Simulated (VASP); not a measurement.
# Ag (Im-3m) in VASP: further runs, part 2 of 2

VASP 6.6.1. Earlier steps stand in the parts before.

### Step 4. Single point, PBE, non-collinear spin, zero start, spin-orbit coupling

File INCAR:

```
PREC = Accurate
ENCUT = 520
EDIFF = 1E-7
ISMEAR = -1
SIGMA = 0.08
LREAL = False
LASPH = True
NELM = 150
ALGO = Normal
ISIF = 2
LWAVE = False
LCHARG = False
MAGMOM = 0 0 0
LORBIT = 11
LSORBIT = True
GGA_COMPAT = False
LORBMOM = True
LMAXMIX = 4
GGA = PE
NBANDS = 22
```

File KPOINTS:

```
Automatic mesh
0
Gamma
  16 16 16
```

File POSCAR:

```
Ag
1.0
   -1.6515218326      1.6515218326      1.6515218326
    1.6515218326     -1.6515218326      1.6515218326
    1.6515218326      1.6515218326     -1.6515218326
Ag
1
Direct
    0.0000000000      0.0000000000      0.0000000000
```

Potentials or basis: VASP PAW PBE potentials, release 64 (Ag).

Launch:

```
$ cat potpaw_PBE.64/Ag/POTCAR > POTCAR
$ mpirun -np 1 vasp_ncl > vasp.out
```

OUTCAR:

```text
PREC = Accurate
   ENCUT = 520
   EDIFF = 1E-7
   ISMEAR = -1
   LREAL = False
   LASPH = True
   NELM = 150
   ISIF = 2
   LORBIT = 11
   LSORBIT = True
   GGA = PE

 ion  position               nearest neighbor table
   1  0.000  0.000  0.000-

  LATTYP: Found a body centered cubic cell.
 ALAT       =     3.3030436652

  Lattice vectors:

 A1 = (  -1.6515218326,   1.6515218326,   1.6515218326)
 A2 = (   1.6515218326,  -1.6515218326,   1.6515218326)
 A3 = (   1.6515218326,   1.6515218326,  -1.6515218326)

Analysis of symmetry for initial positions (statically):
=====================================================================
 Subroutine PRICEL returns:
 Original cell was already a primitive cell.

 Routine SETGRP: Setting up the symmetry group for a
 body centered cubic supercell.

 Subroutine GETGRP returns: Found 48 space group operations
 (whereof 48 operations were pure point group operations)
 out of a pool of 48 trial point group operations.

The static configuration has the point symmetry O_h .

Analysis of symmetry for dynamics (positions and initial velocities):
=====================================================================
 Subroutine PRICEL returns:
 Original cell was already a primitive cell.

 Routine SETGRP: Setting up the symmetry group for a
 body centered cubic supercell.

 Subroutine GETGRP returns: Found 48 space group operations
 (whereof 48 operations were pure point group operations)
 out of a pool of 48 trial point group operations.

The dynamic configuration has the point symmetry O_h .

Analysis of structural, dynamic, and magnetic symmetry:
=====================================================================
 Subroutine PRICEL returns:
 Original cell was already a primitive cell.

 Routine SETGRP: Setting up the symmetry group for a
 body centered cubic supercell.

 Subroutine GETGRP returns: Found 48 space group operations
 (whereof 48 operations were pure point group operations)
 out of a pool of 48 trial point group operations.

The overall configuration has the point symmetry O_h .

 Subroutine INISYM returns: Found 48 space group operations
 (whereof 48 operations are pure point group operations),
 and found     1 'primitive' translations

----------------------------------------------------------------------------------------

                                     Primitive cell

  volume of cell :      18.0183

  direct lattice vectors                    reciprocal lattice vectors
    -1.651521833  1.651521833  1.651521833     0.000000000  0.302751069  0.302751069
     1.651521833 -1.651521833  1.651521833     0.302751069  0.000000000  0.302751069
     1.651521833  1.651521833 -1.651521833     0.302751069  0.302751069  0.000000000

  length of vectors
     2.860519724  2.860519724  2.860519724     0.428154668  0.428154668  0.428154668

  position of ions in fractional coordinates (direct lattice)
     0.000000000  0.000000000  0.000000000

  ion indices of the primitive-cell ions
   primitive index   ion index
                 1           1

----------------------------------------------------------------------------------------

 KPOINTS: Automatic mesh
[... 95 lines left out ...]
   AEXX    =    0.0000 exact exchange contribution
   IVDW    =     0    specifies the selected vdW correction
   LEPSILON=     F    determine dielectric tensor
   LRPA    =     F    only Hartree local field effects (RPA)
  energy-cutoff  :      520.00
  volume of cell :       18.02
 maximum number of plane-waves:       992
 NGX is ok and might be reduce to    24
   NGX = 11   NGY = 11   NGZ = 11

 number of electron      11.0000000 magnetization       0.0000000      0.0000000      0.0000000

 number of electron      11.0000003 magnetization       0.0000000      0.0000000     -0.0000000

 number of electron      11.0000003 magnetization      -0.0000000     -0.0000000      0.0000000

 Free energy of the ion-electron system (eV)
  ---------------------------------------------------
  ext. energy  EPLUGINS =         0.00000000
  ---------------------------------------------------
  free energy    TOTEN  =        -2.71100755 eV

  energy without entropy =       -2.70197599  energy(sigma->0) =       -2.70649177

 E-fermi :   7.7302     XC(G=0): -11.8834

 val. band max:        7.6885728007   @ k =  -0.3750   0.4375   0.1250
 cond. band min:       7.7445777172   @ k =   0.5000   0.0000   0.0000
 fundamental gap:      0.0560049164
 Fermi energy:         7.7301960615

 k-point     1 :       0.0000    0.0000    0.0000
  band No.  band energies     occupation
      1       0.3229      1.00000
      2       0.3229      1.00000
      3       2.7952      1.00000
      4       2.7952      1.00000
      5       2.7952      1.00000
      6       2.7952      1.00000
[... 589 lines left out ...]
     21      30.1178      0.00000
     22      30.1178      0.00000

 [... further k-points ...]

------------------------ aborting loop because EDIFF is reached ----------------------------------------

  FORCE on cell =-STRESS in cart. coord.  units (eV):
  Direction    XX          YY          ZZ          XY          YZ          ZX
  --------------------------------------------------------------------------------------
  -------------------------------------------------------------------------------------
  Total       -0.0297166     -0.0297166     -0.0297166      0.0000000      0.0000000      0.0000000
  in kB       -2.6423892     -2.6423892     -2.6423892      0.0000000      0.0000000      0.0000000
  external PRESSURE =      -2.6423892 kB  Pullay stress =       0.0000000 kB

 VOLUME and BASIS-vectors are now :
 -----------------------------------------------------------------------------
  energy-cutoff  :      520.00
  volume of cell :       18.02
      direct lattice vectors                 reciprocal lattice vectors
    -1.651521833  1.651521833  1.651521833     0.000000000  0.302751069  0.302751069
     1.651521833 -1.651521833  1.651521833     0.302751069  0.000000000  0.302751069
     1.651521833  1.651521833 -1.651521833     0.302751069  0.302751069  0.000000000

 POSITION                                       TOTAL-FORCE (eV/Angst)
 -----------------------------------------------------------------------------------
      0.00000      0.00000      0.00000         0.000000      0.000000      0.000000
 -----------------------------------------------------------------------------------
    total drift:                               -0.000000      0.000000      0.000000

  FREE ENERGIE OF THE ION-ELECTRON SYSTEM (eV)
  ---------------------------------------------------
  free  energy   TOTEN  =        -2.7110075481 eV

  energy  without entropy=       -2.7019759856  energy(sigma->0) =       -2.70649177

 orbital moment (x)

 # of ion     p       d       tot
 ----------------------------------------
  1         0.000   0.000   0.000
 ----------------------------------------
            0.000   0.000   0.000

 orbital moment (y)

 # of ion     p       d       tot
 ----------------------------------------
  1         0.000  -0.000  -0.000
 ----------------------------------------
            0.000  -0.000  -0.000

 orbital moment (z)

 # of ion     p       d       tot
 ----------------------------------------
  1         0.000   0.000   0.000
 ----------------------------------------
            0.000   0.000   0.000

 Spin-Orbit-Coupling matrix elements

 Ion:    1  E_soc:     -0.0527018
 l=   1
     0.0000000    -0.0018050    -0.0018050
    -0.0018050     0.0000000    -0.0018050
    -0.0018050    -0.0018050     0.0000000
 l=   2
     0.0000000    -0.0014491     0.0000000    -0.0014491    -0.0055295
    -0.0014491     0.0000000    -0.0041472    -0.0014491    -0.0013824
     0.0000000    -0.0041472     0.0000000    -0.0041472     0.0000000
    -0.0014491    -0.0014491    -0.0041472     0.0000000    -0.0013824
    -0.0055295    -0.0013824     0.0000000    -0.0013824     0.0000000
 l=   3
     0.0000000     0.0000000     0.0000000     0.0000000     0.0000000     0.0000000     0.0000000
     0.0000000     0.0000000     0.0000000     0.0000000     0.0000000     0.0000000     0.0000000
     0.0000000     0.0000000     0.0000000     0.0000000     0.0000000     0.0000000     0.0000000
     0.0000000     0.0000000     0.0000000     0.0000000     0.0000000     0.0000000     0.0000000
     0.0000000     0.0000000     0.0000000     0.0000000     0.0000000     0.0000000     0.0000000
     0.0000000     0.0000000     0.0000000     0.0000000     0.0000000     0.0000000     0.0000000
     0.0000000     0.0000000     0.0000000     0.0000000     0.0000000     0.0000000     0.0000000

 total charge

# of ion       s       p       d       tot
------------------------------------------
    1        0.407   0.266   9.160   9.832

 magnetization (x)

# of ion       s       p       d       tot
------------------------------------------
    1        0.000   0.000   0.000   0.000

 magnetization (y)

# of ion       s       p       d       tot
------------------------------------------
    1       -0.000   0.000  -0.000  -0.000

 magnetization (z)

# of ion       s       p       d       tot
------------------------------------------
    1        0.000  -0.000   0.000   0.000
```

stdout:

```text
POSCAR found type information on POSCAR Ag
 POSCAR found :  1 types and       1 ions
 scaLAPACK will be used
 LDA part: xc-table for (Slater+PW92), standard interpolation
 POSCAR, INCAR and KPOINTS ok, starting setup
 FFT: planning ... GRIDC
 FFT: planning ... GRID_SOFT
 FFT: planning ... GRID
 WAVECAR not read
 entering main loop
```

Run time: 65 s. Hardware: 1 thread of AMD EPYC 9R45 (Zen 5), shared host; peak memory 0.22 GiB.

Results:

- Free energy: -2.7110 eV
- Pressure: -0.3 GPa
- Net moment: 0.00 μB per cell
- Valence electrons inside the program's atomic spheres: Ag 9.83

Moments on the atoms (μB; x, y, z):
```
Ag  0.00 0.00 0.00
```

### Step 5. The runs side by side

| task | spin | cell | cutoff (eV) | gap on the mesh (eV) | pressure (GPa) |
| --- | --- | --- | --- | --- | --- |
| single point | off | a = 2.861 Å, angles 109.5°, 1 atom | 520 | none | -0.1 |
| relaxation of cell and atoms | off | relaxed from a = 2.770 Å, angles 109.5°, 1 atom | 600 | none | 0.0 |
| single point | non-collinear, zero start, SOC | a = 2.861 Å, angles 109.5°, 1 atom | 520 | - | -0.3 |

Alike in all rows: level PBE; potentials or basis VASP PAW PBE potentials, release 64 (Ag); k mesh 16 × 16 × 16; smearing fermi-dirac 0.08 eV.

Total energies depend on the potentials used, so only differences within one code and one set of settings carry meaning.
